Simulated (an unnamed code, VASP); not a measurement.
**One calculation of Yb, two programs**

INCAR

```
SYSTEM = Yb
ALGO = Normal ; EDIFF = 1E-6
ENCUT = 520 ; GGA = RE
ISIF = 2 ; ISMEAR = -1
LASPH = .TRUE. ; LCHARG = .FALSE.
LREAL = .FALSE. ; LWAVE = .FALSE.
NBANDS = 43 ; NELM = 100
PREC = Accurate ; SIGMA = 0.1
```

Contents of KPOINTS:

```
k-points
0
G
  7 7 10
  0 0 0
```

POSCAR

```
Yb
1.0
    5.7787083684      0.0000000000      0.0000000000
   -2.8893541842      5.0045082481      0.0000000000
    0.0000000000      0.0000000000      3.4539978177
Yb
3
Direct
    0.0000000000      1.0000000000      0.0000000000
    0.3333333333      0.6666666667      0.5000000000
    0.6666666667      0.3333333333      0.5000000000
```

Input for the unnamed code:

```yaml
crystal:
  lattice:
    - [5.7787083684, 0.0, 0.0]
    - [-2.8893541842, 5.0045082481, 0.0]
    - [0.0, 0.0, 3.4539978177]
  atoms:
    - { symbol: Yb, position: [0.0, 1.0, 0.0] }
    - { symbol: Yb, position: [0.3333333333, 0.6666666667, 0.5] }
    - { symbol: Yb, position: [0.6666666667, 0.3333333333, 0.5] }
hamiltonian:
  xc: revpbe
  pseudopotentials:
    kind: paw
    paw:
      Yb: "pseudopotentials/Yb.paw"
basis:
  ecutwfc: 420
  fft_grid_basis: typed
kpoints:
  mp_grid: { grid: [7, 7, 10], shift: [0, 0, 0] }
magnetization:
  spin_polarized: false
scf:
  occupations: { method: fermi_dirac, width: 0.1 }
  lower_state_search: "off"
output:
  stress: true
  write_density: true
  write_potential: true
  elf: true
  volumetric_format: npy
```

Alike in both runs: task single point; functional revPBE; k mesh 7 × 7 × 10; occupations fermi-dirac, width 0.1 eV; no spin polarisation.

```csv
,VASP,unnamed code
version,VASP 6.6.1,unnamed code
potentials or method,"VASP PAW PBE potentials, release 64 (Yb)","plane waves (420 eV) with PAW, scalar-relativistic"
plane-wave cutoff (eV),520,420
valence electrons in the cell,72,72
```

```csv
,VASP,unnamed code,unnamed code less VASP
pressure (GPa),1.6,2.5,+0.89
"traceless stress, the component that is largest in VASP (GPa)",-0.32,-0.32,-0.001
```

VASP's potentials were made for PBE, not for revPBE. With one functional, cell and mesh, what is left measures potentials, basis and numerics.

Neither program's run includes spin-orbit coupling.
